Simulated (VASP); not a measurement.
C: elastic constants with PBEsol

Crystal: C.

```
CELL_PARAMETERS angstrom
0.00000 1.78337 1.78337
1.78337 0.00000 1.78337
1.78337 1.78337 0.00000
ATOMIC_POSITIONS crystal
C 0.75000 0.75000 0.75000
C 0.50000 0.50000 0.50000
```

| Item | Value |
| --- | --- |
| Program | VASP 6.6.1 |
| Task | elastic constants |
| Functional | PBEsol |
| Potentials or basis | VASP PAW PBE potentials, release 64 (C) |
| Cutoff | 600 eV |
| k mesh | 11 × 11 × 11 |
| Occupations | gaussian, width 0.01 eV |
| Spin | no spin polarisation |
| Dipole correction | no |
| Ions in elastic constants | relaxed |
| Further INCAR settings | ALGO = Normal; EDIFF = 1e-08; IBRION = 6; POTIM = 0.015; NSW = 1; ISIF = 3 |

| Property | Result |
| --- | --- |
| Elastic constants C11, C12, C44 | 1045, 127, 562 GPa |
| Voigt bulk modulus | 433 GPa |
| Highest phonon frequency at Γ | 1296 cm⁻¹ |

Phonon frequencies in cm⁻¹ (negative: imaginary):
| q point | frequencies |
| --- | --- |
| (0.000, 0.000, 0.000) | 0 0 0 1296 1296 1296 |

Elastic tensor in Voigt notation (GPa, in the Cartesian axes of the cell as first typed):
```
1045  127  127    0    0    0
 127 1045  127    0    0    0
 127  127 1045    0    0    0
   0    0    0  562    0    0
   0    0    0    0  562    0
   0    0    0    0    0  562
```

Clamped-ion elastic tensor (GPa):
```
1045  127  127    0    0    0
 127 1045  127    0    0    0
 127  127 1045    0    0    0
   0    0    0  566    0    0
   0    0    0    0  566    0
   0    0    0    0    0  566
```

Wall time 98 s on 1 thread of Intel(R) Xeon(R) 6975P-C (Granite Rapids), on a shared host, peak memory 0.18 GiB.

On the elastic constants: the cell is under a tension of 4.4 GPa (a pressure of −4.4 GPa), the mean of the first three numbers on the first "in kB" line of OUTCAR. By the convention of its IBRION = 6 tables, VASP leaves the pressure out of the nine constants of the upper-left block (C11, C12, …, C33). The slopes of stress against strain, which give the moduli and decide stability, include it. So 4.4 GPa was taken from those nine, and the others, such as C44, are unchanged. That makes C11 1045 GPa in place of 1050, and the Voigt bulk modulus 433 GPa in place of 437.

Caveat: the cell is under stress, which shifts elastic constants; the PAW data sets were made with another functional, which shifts forces and pressure a little.
